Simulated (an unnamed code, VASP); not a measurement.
# Li2S in VASP and in the unnamed code

POSCAR

```
Li2S
1.0
    0.0000000000      2.8452943326      2.8452943326
    2.8452943326      0.0000000000      2.8452943326
    2.8452943326      2.8452943326      0.0000000000
S Li
1 2
Direct
    0.0000000000      0.0000000000      0.0000000000
    0.2500000000      0.2500000000      0.2500000000
    0.7500000000      0.7500000000      0.7500000000
```

File INCAR.step1:

```
SYSTEM = Li2S
PREC     = Accurate       ! precision mode
ENCUT    = 650            ! plane-wave cutoff, eV
EDIFF    = 1E-5           ! SCF threshold, eV
ISMEAR   = 0              ! smearing method
SIGMA    = 0.01           ! smearing width, eV
LREAL    = .FALSE.        ! projectors in reciprocal space
LASPH    = .TRUE.         ! aspherical terms in the spheres
NELM     = 120            ! most SCF steps
ALGO     = Normal         ! electronic algorithm
ISIF     = 2              ! what is computed and relaxed
LWAVE    = .TRUE.         ! write WAVECAR
LCHARG   = .FALSE.        ! write CHGCAR
GGA      = PE             ! functional
NBANDS   = 13             ! bands
GGA_COMPAT= .FALSE.
```

Contents of INCAR.step2:

```
SYSTEM = Li2S
PREC     = Accurate       ! precision mode
ENCUT    = 650            ! plane-wave cutoff, eV
EDIFF    = 1E-6           ! SCF threshold, eV
ISMEAR   = 0              ! smearing method
SIGMA    = 0.01           ! smearing width, eV
LREAL    = .FALSE.        ! projectors in reciprocal space
LASPH    = .TRUE.         ! aspherical terms in the spheres
NELM     = 120            ! most SCF steps
ALGO     = Normal         ! electronic algorithm
ISIF     = 2              ! what is computed and relaxed
LWAVE    = .FALSE.        ! write WAVECAR
LCHARG   = .FALSE.        ! write CHGCAR
GGA      = PE             ! functional
LHFCALC  = .TRUE.         ! exact exchange
AEXX     = 1.0            ! exact-exchange fraction
ALDAC    = 0.0          
AGGAC    = 0.0          
PRECFOCK = Normal       
ISTART   = 1            
NBANDS   = 13             ! bands
GGA_COMPAT= .FALSE.
```

The input KPOINTS:

```
regular mesh
0
G
  6 6 6
  0 0 0
```

Input for the unnamed code:

```yaml
crystal:
  lattice:
    - [0.0, 2.8452943326, 2.8452943326]
    - [2.8452943326, 0.0, 2.8452943326]
    - [2.8452943326, 2.8452943326, 0.0]
  atoms:
    - { symbol: S, position: [0.0, 0.0, 0.0] }
    - { symbol: Li, position: [0.25, 0.25, 0.25] }
    - { symbol: Li, position: [0.75, 0.75, 0.75] }
kpoints:
  mp_grid: { grid: [6, 6, 6] }
  band_path:
    path:
      - [0.0, 0.0, 0.0]
      - [0.5, 0.0, 0.5]
      - [0.625, 0.25, 0.625]
      - [0.375, 0.375, 0.75]
      - [0.5, 0.5, 0.5]
      - [0.5, 0.25, 0.75]
      - [0.0, 0.5, 0.5]
    npoints: 1
hamiltonian:
  xc: hf
scf:
  occupations: { method: fixed }
  n_extra_bands: 4
output:
  forces: true
  stress: true
  eigenvalues: true
```

Alike in both runs: task single point; functional HF; k mesh 6 × 6 × 6; no spin polarisation.

|  | VASP | unnamed code |
| --- | --- | --- |
| version | VASP 6.6.1 | unnamed code |
| potentials or method | VASP PAW PBE potentials, release 64 (S, Li_sv) | plane waves, PAW |
| plane-wave cutoff (eV) | 650 | 420 |
| occupations | gaussian, width 0.01 eV | fixed |
| valence electrons in the cell | 12 | 12 |

The unnamed code gave:

* gap on the k mesh at the Fermi level (eV): 10.46
* pressure (GPa): 2.6

Question: Estimate VASP's values.

Answer: gap on the k mesh at the Fermi level (eV): 10.47; pressure (GPa): 1.9.

VASP's potentials were made for PBE, not for HF. The unnamed code's warnings: stress exchange threshold loose, stress scf threshold loose.

How long it took:

|  | VASP | unnamed code |
| --- | --- | --- |
| wall time | not given | 12 s |
| run on | 1 core | 4 threads |
| processor | Intel Xeon Platinum 8259CL (Skylake/Cascade Lake) | Intel Xeon 6975P-C (Granite Rapids) |
| launch command | `mpirun -np 1 vasp_std > vasp.out` | `dft run input.yaml --threads 4 --pin off --max-ram 7372MiB --backend cpu --events-out ev --progress --plain --runs-dir out` |

Each time is that of a single run on a shared host, so it is rough. A time includes anything else that the run computed. The unnamed code was a development build. These times show the scale of the cost.
